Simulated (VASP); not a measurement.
# Al3C (P6_322) in VASP: notebook

The runs below take Al3C through single point, relaxation of cell and atoms, with PBE.

Everything below comes from runs of VASP 6.6.1. Logs are shortened: lines on timing, memory, paths and dates and some standing lists are left out, and cuts for length are marked.

### 1 The cell of the first run

The structure is hexagonal, space group P6_322 (No. 182). The conventional cell has a = 5.229 Å, b = 5.229 Å, c = 4.578 Å, α = 90.00°, β = 90.00°, γ = 120.00°. Within 3.1 Å of Al (site symmetry 2) lie 2 C at 2.11 Å and 12 Al at 2.85 to 3.07 Å. Within 2.8 Å of C (site symmetry 32) lie 6 Al at 2.11 Å.

### 2 Single point, PBE

INCAR

```
SYSTEM = Al3C
ALGO = Normal
EDIFF = 1E-6
ENCUT = 600
GGA = PE
GGA_COMPAT = .False.
ISIF = 2
ISMEAR = 0
LASPH = .True.
LCHARG = .True.
LELF = .True.
LREAL = .False.
LVHAR = .True.
LWAVE = .False.
NBANDS = 23
NELM = 120
PREC = Accurate
SIGMA = 0.1
```

KPOINTS

```
k-points
0
Gamma
  12 12 8
  0 0 0
```

POSCAR

```
Al3C
1.0
    5.2288703434      0.0000000000      0.0000000000
   -2.6144351717      4.5283345505      0.0000000000
    0.0000000000      0.0000000000      4.5782107541
Al C
6 2
Direct
    0.3232086947      0.0000000000      0.0000000000
    0.3232086947      0.3232086947      0.5000000000
    0.0000000000      0.3232086947      0.0000000000
    0.6767913053      0.0000000000      0.5000000000
    0.6767913053      0.6767913053      0.0000000000
    0.0000000000      0.6767913053      0.5000000000
    0.3333333333      0.6666666667      0.2500000000
    0.6666666667      0.3333333333      0.7500000000
```

Potentials or basis: VASP PAW PBE potentials, release 64 (Al, C).

Started as:

```sh
cat potpaw_PBE.64/Al/POTCAR potpaw_PBE.64/C/POTCAR > POTCAR
mpirun -np 1 vasp_std > vasp.out
```

OUTCAR:

```text
SYSTEM = Al3C
   EDIFF = 1E-6
   ENCUT = 600
   GGA = PE
   ISIF = 2
   ISMEAR = 0
   LASPH = .True.
   LREAL = .False.
   NELM = 120
   PREC = Accurate

 ion  position               nearest neighbor table
   1  0.323  0.000  0.000-   7 2.11   8 2.11   2 2.85   6 2.85   2 2.85   6 2.85   3 2.93   5 2.93
                             4 2.94   4 2.94   5 3.07   3 3.07   3 3.07   5 3.07
   2  0.323  0.323  0.500-   8 2.11   7 2.11   3 2.85   3 2.85   1 2.85   1 2.85   4 2.93   6 2.93
                             5 2.94   5 2.94   4 3.07   6 3.07   6 3.07   4 3.07
   3  0.000  0.323  0.000-   8 2.11   7 2.11   2 2.85   2 2.85   4 2.85   4 2.85   1 2.93   5 2.93
                             6 2.94   6 2.94   1 3.07   5 3.07   5 3.07   1 3.07
   4  0.677  0.000  0.500-   8 2.11   7 2.11   3 2.85   5 2.85   3 2.85   5 2.85   2 2.93   6 2.93
                             1 2.94   1 2.94   2 3.07   6 3.07   2 3.07   6 3.07
   5  0.677  0.677  0.000-   7 2.11   8 2.11   6 2.85   6 2.85   4 2.85   4 2.85   1 2.93   3 2.93
                             2 2.94   2 2.94   1 3.07   3 3.07   3 3.07   1 3.07
   6  0.000  0.677  0.500-   7 2.11   8 2.11   5 2.85   5 2.85   1 2.85   1 2.85   4 2.93   2 2.93
                             3 2.94   3 2.94   4 3.07   2 3.07   2 3.07   4 3.07
   7  0.333  0.667  0.250-   6 2.11   1 2.11   4 2.11   3 2.11   5 2.11   2 2.11
   8  0.667  0.333  0.750-   3 2.11   4 2.11   1 2.11   6 2.11   2 2.11   5 2.11

  LATTYP: Found a hexagonal cell.
 ALAT       =     5.2288703434
 C/A-ratio  =     0.8755640231

  Lattice vectors:

 A1 = (   5.2288703434,   0.0000000000,   0.0000000000)
 A2 = (  -2.6144351717,   4.5283345505,   0.0000000000)
 A3 = (   0.0000000000,   0.0000000000,   4.5782107541)

Analysis of symmetry for initial positions (statically):
=====================================================================
 Subroutine PRICEL returns:
 Original cell was already a primitive cell.

 Routine SETGRP: Setting up the symmetry group for a
 hexagonal supercell.

 Subroutine GETGRP returns: Found 12 space group operations
 (whereof  6 operations were pure point group operations)
 out of a pool of 24 trial point group operations.

The static configuration has the point symmetry D_3 .
 The point group associated with its full space group is D_6 .

Analysis of symmetry for dynamics (positions and initial velocities):
=====================================================================
 Subroutine PRICEL returns:
 Original cell was already a primitive cell.

[... 126 lines left out ...]
   ISIF   =      2    stress and relaxation
   ISYM   =      2    0-nonsym 1-usesym 2-fastsym
   POTIM  = 0.5000    time-step for ionic-motion
   TEBEG  =    0.0;   TEEND  =   0.0 temperature during run
   PSTRESS=    0.0 pullay stress
   NELECT =      26.0000    total number of electrons
   NUPDOWN=      -1.0000    fix difference up-down
   EMIN   =  10.00;   EMAX   =-10.00  energy-range for DOS
   EFERMI =   0.00;   METHOD = LEGACY
   ISMEAR =     0;   SIGMA  =   0.10  broadening in eV -4-tet -1-fermi 0-gaus
   EFERMI_NEDOS =   21; number of points for ismear=-14 and -15
   IALGO  =     38    algorithm
   IMIX   =      4    mixing-type and parameters
     AMIX     =   0.40;   BMIX     =  1.00
     AMIX_MAG =   1.60;   BMIX_MAG =  1.00
  volume/ion in A,a.u.               =      13.55        91.44
  Fermi-wavevector in a.u.,A,eV,Ry     =   1.017151  1.922136 14.076522  1.034595
  Thomas-Fermi vector in A             =   2.150535
   LORBIT       =      0    0 simple, 1 ext, 2 COOP (PROOUT), +10 PAW based schemes
   GGA     = PE    functional components
   LHFCALC =     F    Hartree Fock is set to
   AEXX    =    0.0000 exact exchange contribution
   IVDW    =     0    specifies the selected vdW correction
   LEPSILON=     F    determine dielectric tensor
   LRPA    =     F    only Hartree local field effects (RPA)
 non-spin polarized calculation
 Gauss-broadening in eV      SIGMA  =   0.10
  energy-cutoff  :      600.00
  volume of cell :      108.40
 maximum number of plane-waves:      3660
 NGX is ok and might be reduce to    42
   NGX = 21   NGY = 21   NGZ = 19

 number of electron      26.0000000 magnetization

 Free energy of the ion-electron system (eV)
  ---------------------------------------------------
  ext. energy  EPLUGINS =         0.00000000
  ---------------------------------------------------
  free energy    TOTEN  =       -38.78273917 eV

  energy without entropy =      -38.76777622  energy(sigma->0) =      -38.77525770

 E-fermi :   8.2619     XC(G=0): -10.5640

 val. band max:        8.2593966474   @ k =   0.3333   0.2500   0.0000
 cond. band min:       8.2689475768   @ k =   0.2500   0.1667   0.0000
 fundamental gap:      0.0095509294
 Fermi energy:         8.2618963959

 k-point     1 :       0.0000    0.0000    0.0000
  band No.  band energies     occupation
      1      -5.6019      2.00000
      2      -3.3303      2.00000
      3       1.7732      2.00000
      4       1.7732      2.00000
      5       2.1378      2.00000
      6       2.1591      2.00000
[... 613 lines left out ...]
     22      13.8810      0.00000
     23      14.1211      0.00000

 [... further k-points ...]

------------------------ aborting loop because EDIFF is reached ----------------------------------------

  FORCE on cell =-STRESS in cart. coord.  units (eV):
  Direction    XX          YY          ZZ          XY          YZ          ZX
  --------------------------------------------------------------------------------------
  -------------------------------------------------------------------------------------
  Total       -0.0406517     -0.0406517     -0.0975620      0.0000000     -0.0000000      0.0000000
  in kB       -0.6008239     -0.6008239     -1.4419467      0.0000000     -0.0000000      0.0000000
  external PRESSURE =      -0.8811982 kB  Pullay stress =       0.0000000 kB

 VOLUME and BASIS-vectors are now :
 -----------------------------------------------------------------------------
  energy-cutoff  :      600.00
  volume of cell :      108.40
      direct lattice vectors                 reciprocal lattice vectors
     5.228870343  0.000000000  0.000000000     0.191245897  0.110415870  0.000000000
    -2.614435172  4.528334551  0.000000000     0.000000000  0.220831740  0.000000000
     0.000000000  0.000000000  4.578210754     0.000000000  0.000000000  0.218425943

 POSITION                                       TOTAL-FORCE (eV/Angst)
 -----------------------------------------------------------------------------------
      1.69002      0.00000      0.00000         0.001433     -0.000000      0.000000
      0.84501      1.46360      2.28911         0.000716      0.001241     -0.000000
     -0.84501      1.46360      0.00000        -0.000716      0.001241     -0.000000
      3.53885      0.00000      2.28911        -0.001433     -0.000000     -0.000000
      1.76943      3.06474      0.00000        -0.000716     -0.001241      0.000000
     -1.76943      3.06474      2.28911         0.000716     -0.001241     -0.000000
     -0.00000      3.01889      1.14455        -0.000000     -0.000000     -0.000000
      2.61444      1.50944      3.43366        -0.000000     -0.000000      0.000000
 -----------------------------------------------------------------------------------
    total drift:                               -0.000000      0.000000     -0.000000

  FREE ENERGIE OF THE ION-ELECTRON SYSTEM (eV)
  ---------------------------------------------------
  free  energy   TOTEN  =       -38.7827391668 eV

  energy  without entropy=      -38.7677762249  energy(sigma->0) =      -38.77525770
```

OSZICAR:

```text
N       E                     dE             d eps       ncg     rms          rms(c)
DAV:   1     0.516501682426E+02    0.51650E+02   -0.11243E+04  4370   0.107E+03
DAV:   2    -0.361835353144E+02   -0.87834E+02   -0.83118E+02  5546   0.156E+02
DAV:   3    -0.430190972697E+02   -0.68356E+01   -0.67308E+01  5644   0.396E+01
DAV:   4    -0.431266480602E+02   -0.10755E+00   -0.10746E+00  5175   0.574E+00
DAV:   5    -0.431278729690E+02   -0.12249E-02   -0.12249E-02  5575   0.672E-01    0.107E+01
DAV:   6    -0.386863176274E+02    0.44416E+01   -0.19239E+01  5559   0.211E+01    0.315E+00
DAV:   7    -0.388319460302E+02   -0.14563E+00   -0.26218E+00  4755   0.783E+00    0.253E+00
DAV:   8    -0.387977990065E+02    0.34147E-01   -0.29408E-01  5274   0.252E+00    0.934E-01
DAV:   9    -0.387822067969E+02    0.15592E-01   -0.56422E-02  5584   0.122E+00    0.225E-01
DAV:  10    -0.387827369327E+02   -0.53014E-03   -0.65595E-03  5168   0.426E-01    0.144E-01
DAV:  11    -0.387828226353E+02   -0.85703E-04   -0.60608E-04  5837   0.127E-01    0.443E-02
DAV:  12    -0.387827367766E+02    0.85859E-04   -0.37532E-04  5732   0.935E-02    0.310E-02
DAV:  13    -0.387827398469E+02   -0.30703E-05   -0.50378E-05  5014   0.379E-02    0.109E-02
DAV:  14    -0.387827391668E+02    0.68013E-06   -0.91563E-06  5266   0.139E-02
   1 F= -.38782739E+02 E0= -.38775258E+02  d E =-.149629E-01
```

stdout:

```text
POSCAR found type information on POSCAR AlC
 POSCAR found :  2 types and       8 ions
 scaLAPACK will be used
 LDA part: xc-table for (Slater+PW92), standard interpolation
 POSCAR, INCAR and KPOINTS ok, starting setup
 FFT: planning ... GRIDC
 FFT: planning ... GRID_SOFT
 FFT: planning ... GRID
 WAVECAR not read
 entering main loop
```

It took 1.9 min on 1 thread of Intel Xeon 6975P-C (Granite Rapids), shared host; peak memory 0.39 GiB.

What came out:

```
Free energy            : -38.7827 eV
Pressure               : -0.1 GPa
Band gap on the k mesh : zero (bands 13 and 14 overlap by 3.16 eV)
```

Levels at points of the mesh, in eV from the Fermi level:
```
           k point  band 9  band 10  band 11  band 12  band 13  band 14  band 15  band 16  band 17  band 18
(0.00, 0.00, 0.00)   -3.76    -3.39    -1.45    -1.45    -0.38     0.74     0.82     0.82     2.64     3.20
(0.50, 0.00, 0.00)   -4.17    -1.90    -1.50    -0.87    -0.52     0.08     0.95     1.40     1.88     2.87
(0.00, 0.00, 0.50)   -3.31    -3.31    -2.57    -2.57    -1.90    -1.90     1.87     1.87     4.59     4.59
(0.50, 0.00, 0.50)   -2.57    -2.57     0.11     0.11     0.29     0.29     1.80     1.80     2.66     2.66
```

### 3 Relaxation of cell and atoms, PBE

This run uses another cell than the first one, of 16.23 Å³/atom.

INCAR

```
SYSTEM = Al3C
PREC     = Accurate       ! precision mode
ENCUT    = 600            ! plane-wave cutoff, eV
EDIFF    = 1E-7           ! SCF threshold, eV
ISMEAR   = 0              ! smearing method
SIGMA    = 0.1            ! smearing width, eV
LREAL    = .FALSE.        ! projectors in reciprocal space
LASPH    = .TRUE.         ! aspherical terms in the spheres
NELM     = 120            ! most SCF steps
ALGO     = Normal         ! electronic algorithm
ISIF     = 3              ! what is computed and relaxed
LWAVE    = .FALSE.        ! write WAVECAR
LCHARG   = .FALSE.        ! write CHGCAR
GGA      = PE             ! functional
IBRION   = 2              ! ionic algorithm
NSW      = 90             ! ionic steps
EDIFFG   = -0.04          ! ionic threshold
GGA_COMPAT= .FALSE.      
NELMIN   = 4
```

KPOINTS

```
regular mesh
0
G
  6 6 4
  0 0 0
```

POSCAR

```
Al3C
1.0
    5.4538430233      0.0000000000      0.0000000000
   -2.7269215116      4.7231666064      0.0000000000
    0.0000000000      0.0000000000      5.0398554601
Al C
6 2
Direct
    0.3333000000      0.0000000000      0.0000000000
    0.3333000000      0.3333000000      0.5000000000
    0.0000000000      0.3333000000      0.0000000000
    0.6667000000      0.0000000000      0.5000000000
    0.6667000000      0.6667000000      0.0000000000
    0.0000000000      0.6667000000      0.5000000000
    0.3333333333      0.6666666667      0.2500000000
    0.6666666667      0.3333333333      0.7500000000
```

Potentials or basis: VASP PAW PBE potentials, release 64 (Al, C).

Started as:

```sh
cat potpaw_PBE.64/Al/POTCAR potpaw_PBE.64/C/POTCAR > POTCAR
mpirun -np 1 vasp_std > vasp.out
```

Run time: 2.8 min. Hardware: 1 thread of Intel Xeon 6975P-C (Granite Rapids), shared host; peak memory 0.32 GiB.

Results (log left out):

```
Free energy                           : -38.7896 eV
Relaxed volume                        : 13.48 Å³/atom
Relaxed cell                          : a = 5.153 Å, b = 5.153 Å, c = 4.691 Å, α = 90.00°, β = 90.00°, γ = 120.00°
Space group after relaxing (to 0.1 Å) : P6_322 (No. 182)
Energy gained by relaxing             : 136.3 meV/atom
Ionic steps                           : 11
Pressure after relaxing               : 0.1 GPa
Band gap on the k mesh                : zero (bands 13 and 14 overlap by 2.85 eV)
```

Stress tensor (GPa, compression positive):
```
0.11 0.00 0.00
0.00 0.11 0.00
0.00 0.00 0.01
```

Step by step:
```csv
step,energy change (eV),largest force (eV/Å),pressure (GPa),volume (Å³)
1,0.0000,0.0295,-13.29,129.82
2,-1.0145,0.3955,2.92,106.13
3,-1.0379,0.3272,0.10,108.71
4,-1.0376,0.3173,-0.31,109.11
5,-1.0641,0.2246,-0.31,108.83
6,-1.0873,0.0253,-0.18,108.26
7,-1.0873,0.0182,-0.18,108.24
8,-1.0895,0.0156,0.13,107.89
9,-1.0900,0.0120,0.37,107.61
10,-1.0899,0.0143,-0.24,108.14
11,-1.0904,0.0010,0.08,107.86
```

Final structure:
```
Al C
1.0
     5.15269    0.00000    0.00000
    -2.57634    4.46236    0.00000
     0.00000    0.00000    4.69104
Al C
6 2
Direct
  0.32339 0.00000 0.00000
  0.32339 0.32339 0.50000
  0.00000 0.32339 0.00000
  0.67661 0.00000 0.50000
  0.67661 0.67661 0.00000
  0.00000 0.67661 0.50000
  0.33333 0.66667 0.25000
  0.66667 0.33333 0.75000
```

Levels at points of the mesh, in eV from the Fermi level:
| k point | band 10 | band 11 | band 12 | band 13 | band 14 | band 15 | band 16 | band 17 |
| --- | --- | --- | --- | --- | --- | --- | --- | --- |
| (0.00, 0.00, 0.00) | -3.60 | -1.43 | -1.43 | -0.44 | 0.42 | 0.80 | 0.80 | 2.56 |
| (0.50, 0.00, 0.00) | -1.93 | -1.42 | -1.22 | -0.43 | 0.32 | 1.13 | 1.15 | 2.04 |
| (0.00, 0.00, 0.50) | -3.35 | -2.49 | -2.49 | -1.75 | -1.75 | 1.48 | 1.48 | 4.66 |
| (0.50, 0.00, 0.50) | -2.58 | 0.25 | 0.25 | 0.39 | 0.39 | 1.71 | 1.71 | 2.90 |

Caveat: the volume moved by over 15 % at a fixed basis, so the end points are rough.
